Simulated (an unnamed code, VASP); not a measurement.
## Two plane-wave programs on CuO

The input INCAR:

```
SYSTEM = CuO
PREC = Accurate ; ENCUT = 520
EDIFF = 1E-7 ; ISMEAR = -1
SIGMA = 0.05 ; LREAL = .FALSE.
LASPH = .TRUE. ; NELM = 100
ALGO = Fast ; ISIF = 2
LWAVE = .FALSE. ; LCHARG = .FALSE.
GGA = PS ; NBANDS = 25
```

File KPOINTS:

```
Automatic mesh
0
G
  14 14 8
  0 0 0
```

The input POSCAR:

```
CuO
1.0
    2.8795009639      0.0000000000      0.0000000000
    0.0390727580      2.8792794796      0.0000000000
    0.0174953863      0.0172449008      5.1763391994
Cu O
2 2
Direct
    0.5000000000      0.0000000000      0.5000000000
    0.0000000000      0.5000000000      0.0000000000
    0.0015760300      0.9983282200      0.2501129000
    0.9984239700      0.0016717800      0.7498871000
```

Input for the unnamed code:

```yaml
crystal:
  lattice:
    - [2.8795009639, 0.0, 0.0]
    - [0.039072758, 2.8792794796, 0.0]
    - [0.0174953863, 0.0172449008, 5.1763391994]
  atoms:
    - { symbol: Cu, position: [0.5, 0.0, 0.5] }
    - { symbol: Cu, position: [0.0, 0.5, 0.0] }
    - { symbol: O, position: [0.00157603, 0.99832822, 0.2501129] }
    - { symbol: O, position: [0.99842397, 0.00167178, 0.7498871] }
basis:
  ecutwfc: 420
kpoints:
  mp_grid: { grid: [14, 14, 8] }
hamiltonian:
  xc: pbesol
scf:
  occupations: { method: fermi_dirac, width: 0.05 }
output:
  forces: true
  stress: true
  eigenvalues: true
```

Alike in both runs: task single point; functional PBEsol; k mesh 14 × 14 × 8; occupations fermi-dirac, width 0.05 eV; no spin polarisation.

|  | VASP | unnamed code |
| --- | --- | --- |
| version | VASP 6.6.1 | unnamed code |
| potentials or method | VASP PAW PBE potentials, release 64 (Cu, O) | scalar-relativistic, plane waves, PAW |
| plane-wave cutoff (eV) | 520 | 420 |
| valence electrons in the cell | 34 | 50 |

|  | VASP | unnamed code | unnamed code less VASP |
| --- | --- | --- | --- |
| gap on the k mesh at the Fermi level (eV) | none | none | - |
| pressure (GPa) | -1.3 | -2.0 | -0.72 |
| traceless stress, the component that is largest in VASP (GPa) | -2.21 | -2.52 | -0.310 |
| rms of the force components (eV/Å) | 0.005 | 0.005 | +0.0001 |

VASP's potentials were made for PBE, not for PBEsol. Atom by atom the forces differ by 0.000 eV/Å (rms over components). A gap of «none» marks a metal or a gap that the smearing closes. VASP's potentials hold 34 valence electrons a cell and the unnamed code's 50, so a difference there can come from the potentials and not from the codes.

Time and hardware:

- unnamed code: 43 s of wall time on 1 thread of an Intel Xeon Platinum 8259CL (Skylake/Cascade Lake), started by `dft run input.yaml --threads 1 --pin off --max-ram 2560MiB --backend cpu --events-out ev --progress --plain --runs-dir out`.

Each time is that of a single run on a host shared with other jobs, which can slow it. A time includes anything else that the run computed. The unnamed code was a development build.
